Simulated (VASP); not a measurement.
# Ga2Sb2CO in VASP: a series of runs

Ga2Sb2CO is run at these levels: PBE+D3(BJ); tasks: single point.

Everything below comes from runs of VASP 6.6.1. Logs are shortened: lines on timing, memory, paths and dates and some standing lists are left out, and cuts for length are marked.

### 1 The cell of the first run

The cell holds a slab with vacuum, 6 atoms: a = 4.334 Å, b = 4.334 Å, c = 23.620 Å, α = 90.00°, β = 90.00°, γ = 120.00°.

### 2 Single point, PBE+D3(BJ)

Contents of INCAR:

```
PREC = Accurate ; ENCUT = 520
EDIFF = 1E-6 ; ISMEAR = 0
SIGMA = 0.1 ; LREAL = F
LASPH = T ; NELM = 100
ALGO = Normal ; ISIF = 2
LWAVE = F ; LCHARG = F
LDIPOL = T ; IDIPOL = 3
DIPOL = 0.5 0.5 0.352 ; GGA = PE
IVDW = 12 ; NBANDS = 32
```

Contents of KPOINTS:

```
regular mesh
0
Gamma
  6 6 1
```

Contents of POSCAR:

```
Ga2Sb2CO
1.0
    4.3343814647      0.0000000000      0.0000000000
   -2.1671907324      3.7536844581      0.0000000000
    0.0000000000      0.0000000000     23.6197422994
Sb Ga O C
2 2 1 1
Direct
    0.0000000000      0.0000000000      0.1693498578
    0.3333333333      0.6666666667      0.3259656336
    0.3333333333      0.6666666667      0.2068080104
    0.6666666667      0.3333333333      0.3585874135
    0.6666666667      0.5555555556      0.5025347927
    0.6666666667      0.5555555556      0.5512228768
```

Potentials or basis: VASP PAW PBE potentials, release 64 (Sb, Ga_d, O, C).

On the command line:

```bash
cat potpaw_PBE.64/Sb/POTCAR potpaw_PBE.64/Ga_d/POTCAR potpaw_PBE.64/O/POTCAR potpaw_PBE.64/C/POTCAR > POTCAR
mpirun -np 1 vasp_std > vasp.out
```

OUTCAR:

```text
PREC = Accurate
   ENCUT = 520
   EDIFF = 1E-6
   ISMEAR = 0
   LREAL = F
   LASPH = T
   NELM = 100
   ISIF = 2
   GGA = PE
   IVDW = 12
 IVDW          = 12

 ion  position               nearest neighbor table
   1  0.000  0.000  0.169-   3 2.65   3 2.65   3 2.65
   2  0.333  0.667  0.326-   4 2.62   4 2.62   4 2.62   3 2.81
   3  0.333  0.667  0.207-   1 2.65   1 2.65   1 2.65   2 2.81
   4  0.667  0.333  0.359-   2 2.62   2 2.62   2 2.62
   5  0.667  0.556  0.503-   6 1.15
   6  0.667  0.556  0.551-   5 1.15

  LATTYP: Found a hexagonal cell.
 ALAT       =     4.3343814647
 C/A-ratio  =     5.4493916818

  Lattice vectors:

 A1 = (   4.3343814647,   0.0000000000,   0.0000000000)
 A2 = (  -2.1671907324,   3.7536844581,   0.0000000000)
 A3 = (   0.0000000000,   0.0000000000,  23.6197422994)

Analysis of symmetry for initial positions (statically):
=====================================================================
 Subroutine PRICEL returns:
 Original cell was already a primitive cell.

 Routine SETGRP: Setting up the symmetry group for a
 hexagonal supercell.

 Subroutine GETGRP returns: Found  1 space group operations
 (whereof  1 operations were pure point group operations)
 out of a pool of 24 trial point group operations.

The static configuration has the point symmetry C_1 .

Analysis of symmetry for dynamics (positions and initial velocities):
=====================================================================
 Subroutine PRICEL returns:
 Original cell was already a primitive cell.

 Routine SETGRP: Setting up the symmetry group for a
 hexagonal supercell.

 Subroutine GETGRP returns: Found  1 space group operations
 (whereof  1 operations were pure point group operations)
 out of a pool of 24 trial point group operations.

The dynamic configuration has the point symmetry C_1 .

 Subroutine INISYM returns: Found  1 space group operations
 (whereof  1 operations are pure point group operations),
 and found     1 'primitive' translations

----------------------------------------------------------------------------------------

                                     Primitive cell

  volume of cell :     384.2909

  direct lattice vectors                    reciprocal lattice vectors
     4.334381465  0.000000000  0.000000000     0.230713427  0.133202459  0.000000000
    -2.167190732  3.753684458  0.000000000     0.000000000  0.266404918  0.000000000
     0.000000000  0.000000000 23.619742299     0.000000000  0.000000000  0.042337464

  length of vectors
     4.334381465  4.334381465 23.619742299     0.266404918  0.266404918  0.042337464

  position of ions in fractional coordinates (direct lattice)
     0.000000000  0.000000000  0.169349858
     0.333333333  0.666666667  0.325965634
     0.333333333  0.666666667  0.206808010
     0.666666667  0.333333333  0.358587413
     0.666666667  0.555555556  0.502534793
     0.666666667  0.555555556  0.551222877

  ion indices of the primitive-cell ions
   primitive index   ion index
                 1           1
                 2           2
                 3           3
                 4           4
                 5           5
                 6           6

----------------------------------------------------------------------------------------

 KPOINTS: regular mesh

Automatic generation of k-mesh.
 Grid dimensions read from file:
 generate k-points for:    6    6    1

 Generating k-lattice:

  Cartesian coordinates                     Fractional coordinates (reciprocal lattice)
     0.038452238  0.022200410  0.000000000     0.166666667  0.000000000  0.000000000
     0.000000000  0.044400820  0.000000000     0.000000000  0.166666667  0.000000000
     0.000000000  0.000000000  0.042337464     0.000000000  0.000000000  1.000000000

  Length of vectors
     0.044400820  0.044400820  0.042337464

  Shift w.r.t. Gamma in fractional coordinates (k-lattice)
     0.000000000  0.000000000  0.000000000

 Subroutine IBZKPT returns following result:
 ===========================================

 Found     20 irreducible k-points:

 Following reciprocal coordinates:
            Coordinates               Weight
  0.000000  0.000000  0.000000      1.000000
  0.166667  0.000000  0.000000      2.000000
  0.000000  0.166667  0.000000      2.000000
 -0.166667  0.166667  0.000000      2.000000
  0.333333  0.000000  0.000000      2.000000
  0.000000  0.333333  0.000000      2.000000
[... 12 lines left out ...]
  0.500000 -0.166667  0.000000      2.000000
  0.333333  0.333333  0.000000      2.000000
   k-points           NKPTS =     20   k-points in BZ     NKDIM =     20   number of bands    NBANDS=     32
   number of dos      NEDOS =    301   number of ions     NIONS =      6
   total plane-waves  NPLWV = 184320
   dimension x,y,z NGX =    32 NGY =   32 NGZ =  180
   dimension x,y,z NGXF=    64 NGYF=   64 NGZF=  360
   ions per type =               2   2   1   1
   NGX,Y,Z   is equivalent  to a cutoff of  12.27, 12.27, 12.67 a.u.
   NGXF,Y,Z  is equivalent  to a cutoff of  24.55, 24.55, 25.34 a.u.
 SYSTEM =  unknown system
   PREC   = accura    normal or accurate (medium, high low for compatibility)
   ISTART =      0    job   : 0-new  1-cont  2-samecut
   ICHARG =      2    charge: 1-file 2-atom 10-const
   ISPIN  =      1    spin polarized calculation?
   LNONCOLLINEAR =      F non collinear calculations
   LSORBIT =      F    spin-orbit coupling
   LASPH  =      T    aspherical Exc in radial PAW
   ENCUT  =  520.0 eV  38.22 Ry    6.18 a.u.   8.06  8.06 43.92*2*pi/ulx,y,z
   NELM   =    100;   NELMIN=  2; NELMDL= -5     # of ELM steps
   EDIFF  = 0.1E-05   stopping-criterion for ELM
   LREAL  =      F    real-space projection
[... 7 lines left out ...]
   TEBEG  =    0.0;   TEEND  =   0.0 temperature during run
   PSTRESS=    0.0 pullay stress
   NELECT =      46.0000    total number of electrons
   NUPDOWN=      -1.0000    fix difference up-down
   EMIN   =  10.00;   EMAX   =-10.00  energy-range for DOS
   EFERMI =   0.00;   METHOD = LEGACY
   ISMEAR =     0;   SIGMA  =   0.10  broadening in eV -4-tet -1-fermi 0-gaus
   EFERMI_NEDOS =   21; number of points for ismear=-14 and -15
   IALGO  =     38    algorithm
   IMIX   =      4    mixing-type and parameters
     AMIX     =   0.40;   BMIX     =  1.00
     AMIX_MAG =   1.60;   BMIX_MAG =  1.00
  volume/ion in A,a.u.               =      64.05       432.22
  Fermi-wavevector in a.u.,A,eV,Ry     =   0.806815  1.524660  8.856724  0.650951
  Thomas-Fermi vector in A             =   1.915318
   LORBIT       =      0    0 simple, 1 ext, 2 COOP (PROOUT), +10 PAW based schemes
   GGA     = PE    functional components
   LHFCALC =     F    Hartree Fock is set to
   AEXX    =    0.0000 exact exchange contribution
   IVDW    =    12    specifies the selected vdW correction
   LEPSILON=     F    determine dielectric tensor
   LRPA    =     F    only Hartree local field effects (RPA)
 non-spin polarized calculation
 Gauss-broadening in eV      SIGMA  =   0.10
  energy-cutoff  :      520.00
  volume of cell :      384.29
 maximum number of plane-waves:     10378
   NGX = 17   NGY = 17   NGZ = 87

 dipolmoment           0.000000      0.000000      0.000050 electrons x Angstroem

 number of electron      46.0000008 magnetization

 dipolmoment           0.000000      0.000000     -0.109592 electrons x Angstroem

 Free energy of the ion-electron system (eV)
  ---------------------------------------------------
  ext. energy  EPLUGINS =         0.00000000
  ---------------------------------------------------
  free energy    TOTEN  =       -28.25712256 eV

  energy without entropy =      -28.25058991  energy(sigma->0) =      -28.25385623

 E-fermi :  -0.9167     XC(G=0):  -4.1452

 val. band max:       -0.9377437830   @ k =   0.0000   0.0000   0.0000
 cond. band min:      -0.8875401884   @ k =   0.3333   0.3333   0.0000
 fundamental gap:      0.0502035945
 Fermi energy:        -0.9166981607

 k-point     1 :       0.0000    0.0000    0.0000
  band No.  band energies     occupation
      1     -26.9391      2.00000
      2     -16.4980      2.00000
      3     -16.4516      2.00000
      4     -16.4506      2.00000
      5     -16.3892      2.00000
      6     -16.3884      2.00000
[... 24 lines left out ...]
     31       2.3704      0.00000
     32       2.6830      0.00000

 k-point     2 :       0.1667    0.0000    0.0000
  band No.  band energies     occupation
      1     -26.9375      2.00000
      2     -16.4942      2.00000
      3     -16.4555      2.00000
      4     -16.4511      2.00000
      5     -16.3912      2.00000
      6     -16.3847      2.00000
[... 24 lines left out ...]
     31       2.8804      0.00000
     32       2.9492      0.00000

 k-point     3 :       0.0000    0.1667    0.0000
  band No.  band energies     occupation
      1     -26.9375      2.00000
      2     -16.4943      2.00000
      3     -16.4558      2.00000
      4     -16.4508      2.00000
      5     -16.3909      2.00000
      6     -16.3849      2.00000
[... 24 lines left out ...]
     31       2.8893      0.00000
     32       2.9205      0.00000

 k-point     4 :      -0.1667    0.1667    0.0000
  band No.  band energies     occupation
      1     -26.9375      2.00000
      2     -16.4942      2.00000
      3     -16.4550      2.00000
      4     -16.4516      2.00000
      5     -16.3915      2.00000
      6     -16.3843      2.00000
[... 514 lines left out ...]
     31       3.8999      0.00000
     32       4.1091      0.00000

 k-point    19 :       0.5000   -0.1667    0.0000
  band No.  band energies     occupation
      1     -26.9323      2.00000
      2     -16.4823      2.00000
      3     -16.4676      2.00000
      4     -16.4531      2.00000
      5     -16.3971      2.00000
      6     -16.3733      2.00000
[... 24 lines left out ...]
     31       3.7422      0.00000
     32       4.1259      0.00000

 k-point    20 :       0.3333    0.3333    0.0000
  band No.  band energies     occupation
      1     -26.9313      2.00000
      2     -16.4773      2.00000
      3     -16.4713      2.00000
      4     -16.4543      2.00000
      5     -16.3970      2.00000
      6     -16.3729      2.00000
[... 24 lines left out ...]
     31       4.3558      0.00000
     32       4.5851      0.00000

------------------------ aborting loop because EDIFF is reached ----------------------------------------

 vacuum level on the upper side and lower side of the slab       (xc-potential included)        -0.660         0.523

 Edisp (eV)   -0.98473

 E8    (eV) :    -0.4591

  FORCE on cell =-STRESS in cart. coord.  units (eV):
  Direction    XX          YY          ZZ          XY          YZ          ZX
  --------------------------------------------------------------------------------------
  -------------------------------------------------------------------------------------
  Total      -0.03150    -0.02487    -1.06413    -0.00473     0.01989     0.00761
  in kB      -0.13134    -0.10370    -4.43657    -0.01971     0.08293     0.03173
  external pressure =       -1.56 kB  Pullay stress =        0.00 kB

 VOLUME and BASIS-vectors are now :
 -----------------------------------------------------------------------------
  energy-cutoff  :      520.00
  volume of cell :      384.29
      direct lattice vectors                 reciprocal lattice vectors
     4.334381465  0.000000000  0.000000000     0.230713427  0.133202459  0.000000000
    -2.167190732  3.753684458  0.000000000     0.000000000  0.266404918  0.000000000
     0.000000000  0.000000000 23.619742299     0.000000000  0.000000000  0.042337464

 POSITION                                       TOTAL-FORCE (eV/Angst)
 -----------------------------------------------------------------------------------
      0.00000      0.00000      4.00000        -0.002641      0.001378      0.170178
     -0.00000      2.50246      7.69922         0.001343     -0.003891     -0.011761
     -0.00000      2.50246      4.88475         0.000373     -0.000186     -0.149940
      2.16719      1.25123      8.46974         0.001447     -0.005883     -0.011376
      1.68559      2.08538     11.86974        -0.001065      0.013229      0.697055
      1.68559      2.08538     13.01974         0.000544     -0.004647     -0.694156
 -----------------------------------------------------------------------------------
    total drift:                                0.000026      0.000571      0.001172

  FREE ENERGIE OF THE ION-ELECTRON SYSTEM (eV)
  ---------------------------------------------------
  free  energy   TOTEN  =       -29.2418540224 eV

  energy  without entropy=      -29.2353213724  energy(sigma->0) =      -29.23858770

 vacuum level on the upper side and lower side of the slab         2.731         3.951
```

Wall time 3.4 min (1 thread of Intel Xeon 6975P-C (Granite Rapids), shared host); peak memory 0.6 GiB.

What came out:

```
Free energy                : -29.2419 eV
Largest force              : 0.697 eV/Å
Band gap on the k mesh     : 0.05 eV (least direct gap 0.12 eV)
Dispersion energy per atom : -0.164 eV
```

Forces in eV/Å, atoms in the order of the input:
```
Sb  -0.003  0.001  0.170
Sb   0.001 -0.004 -0.012
Ga   0.000  0.000 -0.150
Ga   0.001 -0.006 -0.011
O   -0.001  0.013  0.697
C    0.001 -0.005 -0.694
```

Caveat: spin-orbit coupling is left out, which moves the levels of the heavy elements.

### 3 Single point, PBE+D3(BJ)

Contents of INCAR:

```
SYSTEM = Ga2Sb2CO
ALGO     = Normal         ! electronic algorithm
DIPOL    = 0.5 0.5 0.352
EDIFF    = 1E-7           ! SCF threshold, eV
ENCUT    = 520            ! plane-wave cutoff, eV
GGA      = PE             ! functional
IDIPOL   = 3            
ISIF     = 2              ! what is computed and relaxed
ISMEAR   = 0              ! smearing method
IVDW     = 12             ! dispersion correction
LASPH    = .True.         ! aspherical terms in the spheres
LCHARG   = .False.        ! write CHGCAR
LDIPOL   = .True.       
LREAL    = .False.        ! projectors in reciprocal space
LWAVE    = .False.        ! write WAVECAR
NBANDS   = 32             ! bands
NELM     = 60             ! most SCF steps
PREC     = Accurate       ! precision mode
SIGMA    = 0.1            ! smearing width, eV
```

Contents of KPOINTS:

```
k-points
0
Gamma
  6 6 1
  0 0 0
```

Changes to POSCAR since step 2:

```diff
@@ -12,3 +12,3 @@
     0.6666666667      0.3333333333      0.3585874135
-    0.6666666667      0.5555555556      0.5025347927
-    0.6666666667      0.5555555556      0.5512228768
+    0.6666666667      0.7777777778      0.5025347927
+    0.6666666667      0.7777777778      0.5512228768
```

Potentials or basis: VASP PAW PBE potentials, release 64 (Sb, Ga_d, O, C).

On the command line:

```bash
cat potpaw_PBE.64/Sb/POTCAR potpaw_PBE.64/Ga_d/POTCAR potpaw_PBE.64/O/POTCAR potpaw_PBE.64/C/POTCAR > POTCAR
mpirun -np 1 vasp_std > vasp.out
```

OUTCAR:

```text
SYSTEM = Ga2Sb2CO
   EDIFF = 1E-7
   ENCUT = 520
   GGA = PE
   ISIF = 2
   ISMEAR = 0
   IVDW = 12
   LASPH = .True.
   LREAL = .False.
   NELM = 60
   PREC = Accurate
 IVDW          = 12

 ion  position               nearest neighbor table
   1  0.000  0.000  0.169-   3 2.65   3 2.65   3 2.65
   2  0.333  0.667  0.326-   4 2.62   4 2.62   4 2.62   3 2.81
   3  0.333  0.667  0.207-   1 2.65   1 2.65   1 2.65   2 2.81
   4  0.667  0.333  0.359-   2 2.62   2 2.62   2 2.62
   5  0.667  0.778  0.503-   6 1.15
   6  0.667  0.778  0.551-   5 1.15

  LATTYP: Found a hexagonal cell.
 ALAT       =     4.3343814647
 C/A-ratio  =     5.4493916818

  Lattice vectors:

 A1 = (   4.3343814647,   0.0000000000,   0.0000000000)
 A2 = (  -2.1671907324,   3.7536844581,   0.0000000000)
 A3 = (   0.0000000000,   0.0000000000,  23.6197422994)

Analysis of symmetry for initial positions (statically):
=====================================================================
 Subroutine PRICEL returns:
 Original cell was already a primitive cell.
[... 182 lines left out ...]
 Fermi energy:        -0.9785287283

 k-point     1 :       0.0000    0.0000    0.0000
  band No.  band energies     occupation
      1     -26.8602      2.00000
      2     -16.5282      2.00000
      3     -16.4820      2.00000
      4     -16.4816      2.00000
      5     -16.4209      2.00000
      6     -16.4207      2.00000
[... 689 lines left out ...]
     31       4.3940      0.00000
     32       4.5830      0.00000

------------------------ aborting loop because EDIFF is reached ----------------------------------------

 vacuum level on the upper side and lower side of the slab       (xc-potential included)        -0.538         0.526

 Edisp (eV)   -0.98505

 E8    (eV) :    -0.4593

  FORCE on cell =-STRESS in cart. coord.  units (eV):
  Direction    XX          YY          ZZ          XY          YZ          ZX
  --------------------------------------------------------------------------------------
  -------------------------------------------------------------------------------------
  Total      -0.07085    -0.06293    -1.13849    -0.00674     0.02068     0.02780
  in kB      -0.29539    -0.26236    -4.74655    -0.02811     0.08620     0.11592
  external pressure =       -1.77 kB  Pullay stress =        0.00 kB

 VOLUME and BASIS-vectors are now :
 -----------------------------------------------------------------------------
  energy-cutoff  :      520.00
  volume of cell :      384.29
      direct lattice vectors                 reciprocal lattice vectors
     4.334381465  0.000000000  0.000000000     0.230713427  0.133202459  0.000000000
    -2.167190732  3.753684458  0.000000000     0.000000000  0.266404918  0.000000000
     0.000000000  0.000000000 23.619742299     0.000000000  0.000000000  0.042337464

 POSITION                                       TOTAL-FORCE (eV/Angst)
 -----------------------------------------------------------------------------------
      0.00000      0.00000      4.00000        -0.003245     -0.000928      0.163671
     -0.00000      2.50246      7.69922        -0.000720     -0.002070     -0.024565
     -0.00000      2.50246      4.88475         0.000476      0.000094     -0.138224
      2.16719      1.25123      8.46974        -0.002185     -0.002898      0.016821
      1.20399      2.91953     11.86974         0.008156      0.008261      0.677668
      1.20399      2.91953     13.01974        -0.002481     -0.002459     -0.695372
 -----------------------------------------------------------------------------------
    total drift:                                0.000282      0.000330      0.000961

  FREE ENERGIE OF THE ION-ELECTRON SYSTEM (eV)
  ---------------------------------------------------
  free  energy   TOTEN  =       -29.2471249653 eV

  energy  without entropy=      -29.2406959730  energy(sigma->0) =      -29.24391047

 vacuum level on the upper side and lower side of the slab         2.805         3.894
```

OSZICAR:

```text
N       E                     dE             d eps       ncg     rms          rms(c)
DAV:   1     0.331744526926E+03    0.33174E+03   -0.18827E+04  1376   0.126E+03
DAV:   2     0.199263167689E+02   -0.31182E+03   -0.29884E+03  1600   0.293E+02
DAV:   3    -0.270226596349E+02   -0.46949E+02   -0.46415E+02  1672   0.113E+02
[... 16 lines left out ...]
DAV:  20    -0.282620731344E+02   -0.50213E-05   -0.65587E-07  1480   0.325E-03    0.493E-04
DAV:  21    -0.282620754430E+02   -0.23086E-05   -0.22877E-07  1112   0.163E-03    0.487E-04
DAV:  22    -0.282620760955E+02   -0.65247E-06   -0.97497E-08  1064   0.979E-04    0.342E-04
DAV:  23    -0.282620765509E+02   -0.45540E-06   -0.10174E-07  1120   0.930E-04    0.149E-04
DAV:  24    -0.282620766137E+02   -0.62752E-07   -0.19448E-08  1080   0.615E-04
   1 F= -.29247125E+02 E0= -.29243910E+02  d E =-.642899E-02
```

Wall time 3.7 min (1 thread of Intel Xeon 6975P-C (Granite Rapids), shared host); peak memory 0.6 GiB.

Results:

```
Free energy                : -29.2471 eV
Largest force              : 0.695 eV/Å
Band gap on the k mesh     : 0.04 eV (least direct gap 0.15 eV)
Dispersion energy per atom : -0.164 eV
```

Forces in eV/Å, atoms in the order of the input:
```
Sb  -0.003 -0.001  0.164
Sb  -0.001 -0.002 -0.025
Ga   0.000  0.000 -0.138
Ga  -0.002 -0.003  0.017
O    0.008  0.008  0.678
C   -0.002 -0.002 -0.695
```

Caveat: spin-orbit coupling is left out, which moves the levels of the heavy elements.
